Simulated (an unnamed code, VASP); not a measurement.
**Two plane-wave programs on BP**

The input INCAR:

```
SYSTEM = BP
ALGO = Normal ; DIPOL = 0.5 0.5 0.500
EDIFF = 1E-6 ; ENCUT = 420
GGA_COMPAT = .FALSE. ; IDIPOL = 3
ISIF = 2 ; ISMEAR = 0
LASPH = .TRUE. ; LCHARG = .FALSE.
LDIPOL = .TRUE. ; LREAL = .FALSE.
LWAVE = .FALSE. ; NBANDS = 11
NELM = 120 ; NELMDL = -8
PREC = Accurate ; SIGMA = 0.02
```

File KPOINTS:

```
k-points
0
G
  12 12 1
  0 0 0
```

POSCAR

```
BP
1.0
    3.0020000000      0.0000000000      0.0000000000
   -1.5010000000      2.5998082621      0.0000000000
    0.0000000000      0.0000000000     28.0000000000
B P
1 1
Direct
    0.3333333333      0.6666666667      0.5153035714
    0.6666666667      0.3333333333      0.4846964286
```

Input for the unnamed code:

```yaml
crystal:
  lattice:
    - [3.002, 0.0, 0.0]
    - [-1.501, 2.5998082621, 0.0]
    - [0.0, 0.0, 28.0]
  atoms:
    - { symbol: B, position: [0.3333333333, 0.6666666667, 0.5153035714] }
    - { symbol: P, position: [0.6666666667, 0.3333333333, 0.4846964286] }
  periodic: [true, true, false]
basis:
  ecutwfc: 420
kpoints:
  mp_grid: { grid: [12, 12, 1] }
hamiltonian:
  xc: lda
scf:
  occupations: { method: gaussian, width: 0.02 }
output:
  forces: true
  stress: true
  eigenvalues: true
```

Alike in both runs: task single point; functional LDA; k mesh 12 × 12 × 1; occupations gaussian, width 0.02 eV; no spin polarisation.

|  | VASP | unnamed code |
| --- | --- | --- |
| version | VASP 6.6.1 | unnamed code |
| potentials or method | VASP PAW LDA potentials, release 64 (B, P), cutoff 420 eV | scalar-relativistic, plane waves, PAW |
| valence electrons in the cell | 8 | 8 |

|  | VASP | unnamed code | unnamed code less VASP |
| --- | --- | --- | --- |
| gap on the k mesh at the Fermi level (eV) | none | none | - |
| rms of the force components (eV/Å) | 2.366 | 2.360 | -0.0062 |

LDA's correlation is that of Perdew and Zunger in VASP and of Perdew and Wang (1992) in the unnamed code. Atom by atom the forces differ by 0.006 eV/Å (rms over components). A gap of «none» marks a metal or a gap that the smearing closes.

Cost of the runs:

|  | unnamed code | VASP |
| --- | --- | --- |
| wall time | 3.9 s | not given |
| run on | 1 thread | 1 core |
| processor | Intel Xeon Platinum 8375C (Ice Lake) | Intel Xeon 8259CL |
| launch command | `dft run input.yaml --threads 1 --pin off --max-ram 3072MiB --backend cpu --events-out ev --progress --plain --runs-dir out` | `mpirun -np 1 vasp_std > vasp.out` |

Each run was timed once on a host shared with other jobs, which can slow it. A run may also have computed things that aren't shown. The unnamed code was a development build. These times show the scale of the cost.
